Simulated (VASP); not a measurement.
# CoSi2 (Fm-3m) in VASP: single point with PBE

Aim: the single point of CoSi2 with PBE.

Everything below comes from runs of VASP 6.6.1. Logs are shortened: lines on timing, memory, paths and dates and some standing lists are left out, and cuts for length are marked.

**1. The cell of the first run**

The structure is cubic, space group Fm-3m (No. 225). The conventional cell has a = 5.360 Å, b = 5.360 Å, c = 5.360 Å, α = 90.00°, β = 90.00°, γ = 90.00°. Within 3.1 Å of Co (site symmetry m-3m) lie 8 Si at 2.32 Å. Within 3.1 Å of Si (site symmetry -43m) lie 4 Co at 2.32 Å and 6 Si at 2.68 Å.

**2. Single point, PBE**

Contents of INCAR:

```
  PREC = Accurate
  ENCUT = 600
  EDIFF = 1E-6
  ISMEAR = 0
  SIGMA = 0.1
  LREAL = False
  LASPH = True
  NELM = 120
  ALGO = Normal
  ISIF = 2
  LWAVE = False
  LCHARG = False
  GGA = PE
  NBANDS = 16
  GGA_COMPAT = False
```

Contents of KPOINTS:

```
Automatic mesh
0
Gamma
  14 14 14
```

Contents of POSCAR:

```
CoSi2
1.0
    0.0000000000      2.6802275016      2.6802275016
    2.6802275016      0.0000000000      2.6802275016
    2.6802275016      2.6802275016      0.0000000000
Co Si
1 2
Direct
    0.0000000000      0.0000000000      0.0000000000
    0.2500000000      0.2500000000      0.2500000000
    0.7500000000      0.7500000000      0.7500000000
```

Potentials or basis: VASP PAW PBE potentials, release 64 (Co, Si).

The run is started by

```
$ cat potpaw_PBE.64/Co/POTCAR potpaw_PBE.64/Si/POTCAR > POTCAR
$ mpirun -np 1 vasp_std > vasp.out
```

OUTCAR:

```text
PREC = Accurate
   ENCUT = 600
   EDIFF = 1E-6
   ISMEAR = 0
   LREAL = False
   LASPH = True
   NELM = 120
   ISIF = 2
   GGA = PE

 ion  position               nearest neighbor table
   1  0.000  0.000  0.000-   3 2.32   3 2.32   3 2.32   2 2.32   2 2.32   2 2.32   3 2.32   2 2.32

   2  0.250  0.250  0.250-   1 2.32   1 2.32   1 2.32   1 2.32   3 2.68   3 2.68   3 2.68   3 2.68
                             3 2.68   3 2.68
   3  0.750  0.750  0.750-   1 2.32   1 2.32   1 2.32   1 2.32   2 2.68   2 2.68   2 2.68   2 2.68
                             2 2.68   2 2.68

  LATTYP: Found a face centered cubic cell.
 ALAT       =     5.3604550032

  Lattice vectors:

 A1 = (   0.0000000000,   2.6802275016,   2.6802275016)
 A2 = (   2.6802275016,   0.0000000000,   2.6802275016)
 A3 = (   2.6802275016,   2.6802275016,   0.0000000000)

Analysis of symmetry for initial positions (statically):
=====================================================================
 Subroutine PRICEL returns:
 Original cell was already a primitive cell.

 Routine SETGRP: Setting up the symmetry group for a
 face centered cubic supercell.

 Subroutine GETGRP returns: Found 48 space group operations
 (whereof 48 operations were pure point group operations)
 out of a pool of 48 trial point group operations.

The static configuration has the point symmetry O_h .

Analysis of symmetry for dynamics (positions and initial velocities):
=====================================================================
 Subroutine PRICEL returns:
 Original cell was already a primitive cell.

 Routine SETGRP: Setting up the symmetry group for a
 face centered cubic supercell.

 Subroutine GETGRP returns: Found 48 space group operations
 (whereof 48 operations were pure point group operations)
 out of a pool of 48 trial point group operations.

The dynamic configuration has the point symmetry O_h .

 Subroutine INISYM returns: Found 48 space group operations
 (whereof 48 operations are pure point group operations),
 and found     1 'primitive' translations

----------------------------------------------------------------------------------------

                                     Primitive cell

  volume of cell :      38.5075

  direct lattice vectors                    reciprocal lattice vectors
     0.000000000  2.680227502  2.680227502    -0.186551328  0.186551328  0.186551328
     2.680227502  0.000000000  2.680227502     0.186551328 -0.186551328  0.186551328
     2.680227502  2.680227502  0.000000000     0.186551328  0.186551328 -0.186551328

  length of vectors
     3.790414083  3.790414083  3.790414083     0.323116378  0.323116378  0.323116378

  position of ions in fractional coordinates (direct lattice)
     0.000000000  0.000000000  0.000000000
     0.250000000  0.250000000  0.250000000
     0.750000000  0.750000000  0.750000000

  ion indices of the primitive-cell ions
   primitive index   ion index
                 1           1
                 2           2
                 3           3

----------------------------------------------------------------------------------------

 KPOINTS: Automatic mesh

Automatic generation of k-mesh.
 Grid dimensions read from file:
 generate k-points for:   14   14   14

 Generating k-lattice:

  Cartesian coordinates                     Fractional coordinates (reciprocal lattice)
    -0.013325095  0.013325095  0.013325095     0.071428571  0.000000000  0.000000000
     0.013325095 -0.013325095  0.013325095     0.000000000  0.071428571  0.000000000
     0.013325095  0.013325095 -0.013325095     0.000000000  0.000000000  0.071428571

  Length of vectors
     0.023079741  0.023079741  0.023079741

  Shift w.r.t. Gamma in fractional coordinates (k-lattice)
     0.000000000  0.000000000  0.000000000

 Subroutine IBZKPT returns following result:
 ===========================================

 Found    104 irreducible k-points:

 Following reciprocal coordinates:
            Coordinates               Weight
  0.000000  0.000000  0.000000      1.000000
  0.071429  0.000000  0.000000      8.000000
  0.142857  0.000000  0.000000      8.000000
  0.214286  0.000000  0.000000      8.000000
  0.285714  0.000000  0.000000      8.000000
  0.357143  0.000000  0.000000      8.000000
[... 16 lines left out ...]
  0.214286  0.142857  0.000000     24.000000
  0.285714  0.142857  0.000000     24.000000
 [... further k-points ...]
   k-points           NKPTS =    104   k-points in BZ     NKDIM =    104   number of bands    NBANDS=     16
   number of dos      NEDOS =    301   number of ions     NIONS =      3
   total plane-waves  NPLWV =  27000
   dimension x,y,z NGX =    30 NGY =   30 NGZ =   30
   dimension x,y,z NGXF=    60 NGYF=   60 NGZF=   60
   ions per type =               1   2
   NGX,Y,Z   is equivalent  to a cutoff of  13.16, 13.16, 13.16 a.u.
   NGXF,Y,Z  is equivalent  to a cutoff of  26.32, 26.32, 26.32 a.u.
 SYSTEM =  unknown system
   PREC   = accura    normal or accurate (medium, high low for compatibility)
   ISTART =      0    job   : 0-new  1-cont  2-samecut
   ICHARG =      2    charge: 1-file 2-atom 10-const
   ISPIN  =      1    spin polarized calculation?
   LNONCOLLINEAR =      F non collinear calculations
   LSORBIT =      F    spin-orbit coupling
   LASPH  =      T    aspherical Exc in radial PAW
   ENCUT  =  600.0 eV  44.10 Ry    6.64 a.u.   7.57  7.57  7.57*2*pi/ulx,y,z
   NELM   =    120;   NELMIN=  2; NELMDL= -5     # of ELM steps
   EDIFF  = 0.1E-05   stopping-criterion for ELM
   LREAL  =      F    real-space projection
   EDIFFG = 0.1E-04   stopping-criterion for IOM
   NSW    =      0    number of steps for IOM
   IBRION =     -1    ionic relax: 0-MD 1-quasi-New 2-CG
   NFREE  =      0    steps in history (QN), initial steepest desc. (CG)
   ISIF   =      2    stress and relaxation
   ISYM   =      2    0-nonsym 1-usesym 2-fastsym
   POTIM  = 0.5000    time-step for ionic-motion
   TEBEG  =    0.0;   TEEND  =   0.0 temperature during run
   PSTRESS=    0.0 pullay stress
   NELECT =      17.0000    total number of electrons
   NUPDOWN=      -1.0000    fix difference up-down
   EMIN   =  10.00;   EMAX   =-10.00  energy-range for DOS
   EFERMI =   0.00;   METHOD = LEGACY
   ISMEAR =     0;   SIGMA  =   0.10  broadening in eV -4-tet -1-fermi 0-gaus
   EFERMI_NEDOS =   21; number of points for ismear=-14 and -15
   IALGO  =     38    algorithm
   IMIX   =      4    mixing-type and parameters
     AMIX     =   0.40;   BMIX     =  1.00
     AMIX_MAG =   1.60;   BMIX_MAG =  1.00
  volume/ion in A,a.u.               =      12.84        86.62
  Fermi-wavevector in a.u.,A,eV,Ry     =   1.246549  2.355637 21.141893  1.553885
  Thomas-Fermi vector in A             =   2.380722
   LORBIT       =      0    0 simple, 1 ext, 2 COOP (PROOUT), +10 PAW based schemes
   GGA     = PE    functional components
   LHFCALC =     F    Hartree Fock is set to
   AEXX    =    0.0000 exact exchange contribution
   IVDW    =     0    specifies the selected vdW correction
   LEPSILON=     F    determine dielectric tensor
   LRPA    =     F    only Hartree local field effects (RPA)
 non-spin polarized calculation
 Gauss-broadening in eV      SIGMA  =   0.10
  energy-cutoff  :      600.00
  volume of cell :       38.51
 maximum number of plane-waves:      1308
   NGX = 15   NGY = 15   NGZ = 15

 number of electron      17.0000005 magnetization

 Free energy of the ion-electron system (eV)
  ---------------------------------------------------
  ext. energy  EPLUGINS =         0.00000000
  ---------------------------------------------------
  free energy    TOTEN  =       -19.29731634 eV

  energy without entropy =      -19.29214981  energy(sigma->0) =      -19.29473308

 E-fermi :  10.0710     XC(G=0): -11.7347

 val. band max:       10.0681016165   @ k =   0.4286   0.2143   0.0714
 cond. band min:      10.0887657573   @ k =   0.3571   0.0714   0.0000
 fundamental gap:      0.0206641407
 Fermi energy:        10.0709745915

 k-point     1 :       0.0000    0.0000    0.0000
  band No.  band energies     occupation
      1      -3.0460      2.00000
      2       5.9932      2.00000
      3       5.9932      2.00000
      4       5.9932      2.00000
      5       8.1607      2.00000
      6       8.1607      2.00000
[... 8 lines left out ...]
     15      15.7161      0.00000
     16      15.7161      0.00000

 k-point     2 :       0.0714    0.0000    0.0000
  band No.  band energies     occupation
      1      -2.9687      2.00000
      2       5.7974      2.00000
      3       6.0209      2.00000
      4       6.0209      2.00000
      5       8.1370      2.00000
      6       8.1370      2.00000
[... 8 lines left out ...]
     15      15.4519      0.00000
     16      15.5716      0.00000

 k-point     3 :       0.1429    0.0000    0.0000
  band No.  band energies     occupation
      1      -2.7376      2.00000
      2       5.2647      2.00000
      3       6.0992      2.00000
      4       6.0992      2.00000
      5       8.0800      2.00000
      6       8.0800      2.00000
[... 8 lines left out ...]
     15      15.4055      0.00000
     16      15.9903      0.00000

 k-point     4 :       0.2143    0.0000    0.0000
  band No.  band energies     occupation
      1      -2.3561      2.00000
      2       4.4935      2.00000
      3       6.2121      2.00000
      4       6.2121      2.00000
      5       8.0275      2.00000
      6       8.0275      2.00000
[... 8 lines left out ...]
     15      16.2109      0.00000
     16      17.0454      0.00000
[... 324 lines left out ...]
 k-point    22 :       0.1429    0.1429    0.0000
  band No.  band energies     occupation
      1      -2.6349      2.00000
      2       5.3505      2.00000
      3       6.0138      2.00000
      4       6.0138      2.00000
      5       7.7604      2.00000
      6       8.2628      2.00000
[... 8 lines left out ...]
     15      16.5163      0.00000
     16      16.5163      0.00000

 k-point    23 :       0.2143    0.1429    0.0000
  band No.  band energies     occupation
      1      -2.3549      2.00000
      2       4.9131      2.00000
      3       6.0512      2.00000
      4       6.0913      2.00000
      5       7.5368      2.00000
      6       8.2997      2.00000
[... 8 lines left out ...]
     15      17.3795      0.00000
     16      17.4898      0.00000

 k-point    24 :       0.2857    0.1429    0.0000
  band No.  band energies     occupation
      1      -1.9275      2.00000
      2       4.2160      2.00000
      3       6.1289      2.00000
      4       6.2045      2.00000
      5       7.3368      2.00000
      6       8.3368      2.00000
[... 8 lines left out ...]
     15      18.3806      0.00000
     16      18.6305      0.00000

 [... further k-points ...]

------------------------ aborting loop because EDIFF is reached ----------------------------------------

  FORCE on cell =-STRESS in cart. coord.  units (eV):
  Direction    XX          YY          ZZ          XY          YZ          ZX
  --------------------------------------------------------------------------------------
  -------------------------------------------------------------------------------------
  Total       -0.0742953     -0.0742953     -0.0742953      0.0000000      0.0000000     -0.0000000
  in kB       -3.0911991     -3.0911991     -3.0911991      0.0000000      0.0000000     -0.0000000
  external PRESSURE =      -3.0911991 kB  Pullay stress =       0.0000000 kB

 VOLUME and BASIS-vectors are now :
 -----------------------------------------------------------------------------
  energy-cutoff  :      600.00
  volume of cell :       38.51
      direct lattice vectors                 reciprocal lattice vectors
     0.000000000  2.680227502  2.680227502    -0.186551328  0.186551328  0.186551328
     2.680227502  0.000000000  2.680227502     0.186551328 -0.186551328  0.186551328
     2.680227502  2.680227502  0.000000000     0.186551328  0.186551328 -0.186551328

 POSITION                                       TOTAL-FORCE (eV/Angst)
 -----------------------------------------------------------------------------------
      0.00000      0.00000      0.00000         0.000000      0.000000      0.000000
      1.34011      1.34011      1.34011        -0.000000     -0.000000     -0.000000
      4.02034      4.02034      4.02034        -0.000000     -0.000000     -0.000000
 -----------------------------------------------------------------------------------
    total drift:                                0.000000     -0.000000     -0.000000

  FREE ENERGIE OF THE ION-ELECTRON SYSTEM (eV)
  ---------------------------------------------------
  free  energy   TOTEN  =       -19.2973163425 eV

  energy  without entropy=      -19.2921498136  energy(sigma->0) =      -19.29473308
```

Run time: 66 s. Hardware: 1 thread of Intel Xeon 8481C, shared host; peak memory 0.22 GiB.

What came out:

| Item | Value |
| --- | --- |
| Free energy | -19.2973 eV |
| Pressure | -0.3 GPa |
| Band gap on the k mesh | zero (an odd number of electrons rules out a gap without spin polarisation) |

Levels at points of the mesh, in eV from the Fermi level:
```tsv
k point	band 5	band 6	band 7	band 8	band 9	band 10	band 11	band 12	band 13	band 14
(0.00, 0.00, 0.00)	-1.91	-1.91	0.72	3.39	3.39	3.39	3.44	3.44	3.44	5.65
(0.50, 0.00, 0.00)	-2.18	-1.63	-1.63	-0.48	-0.48	2.67	3.39	3.39	4.31	10.34
(0.50, 0.50, 0.00)	-3.66	-1.96	-1.96	-1.91	-1.34	1.55	2.91	8.54	9.55	9.55
```

Caveat: an odd number of electrons without spin polarisation forces a metal; a magnetic or distorted state may lie lower. Spin polarisation is off, so any magnetic state and its effect on volume and gap are missing.

The gap in the log of VASP goes by the Fermi energy; the results here count the filled bands.